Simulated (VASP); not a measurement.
Here is a VASP 6.6.1 calculation.

Contents of INCAR:

```
SYSTEM = Mo
PREC = Accurate
ENCUT = 500
EDIFF = 1E-6
ISMEAR = -1
SIGMA = 0.05
LREAL = .FALSE.
LASPH = .TRUE.
NELM = 120
ALGO = Normal
ISIF = 2
LWAVE = .FALSE.
LCHARG = .FALSE.
GGA = PS
NBANDS = 13
GGA_COMPAT = .FALSE.
```

Contents of KPOINTS:

```
Automatic mesh
0
G
  12 12 12
  0 0 0
```

File POSCAR:

```
Mo
1.0
   -1.6154851513      1.6154851513      1.5838089719
    1.6154851513     -1.6154851513      1.5838089719
    1.6154851513      1.6154851513     -1.5838089719
Mo
1
Direct
    0.0000000000      0.0000000000      0.0000000000
```

Potentials or basis: VASP PAW PBE potentials, release 64 (Mo_sv).

Launch:

```bash
$ cat potpaw_PBE.64/Mo_sv/POTCAR > POTCAR
$ mpirun -np 1 vasp_std > vasp.out
```

Q: What does it give for the pressure?

A: -17.9 GPa.

Q: Predict the band gap on the k mesh.

A: Zero (bands 7 and 8 overlap by 4.87 eV).

Stress tensor (GPa, compression positive):
```
-20.00   0.00   0.00
  0.00 -20.00   0.00
  0.00   0.00 -13.60
```

Caveat: the stress differs along the axes, from -20 to -14 GPa; the PAW data sets were made with another functional, which shifts forces and pressure a little.

The PBEsol single point behind this took 9.6 s of wall time on one MPI rank of Intel Xeon 6975P-C (Granite Rapids). The host was shared, so the time is rough.
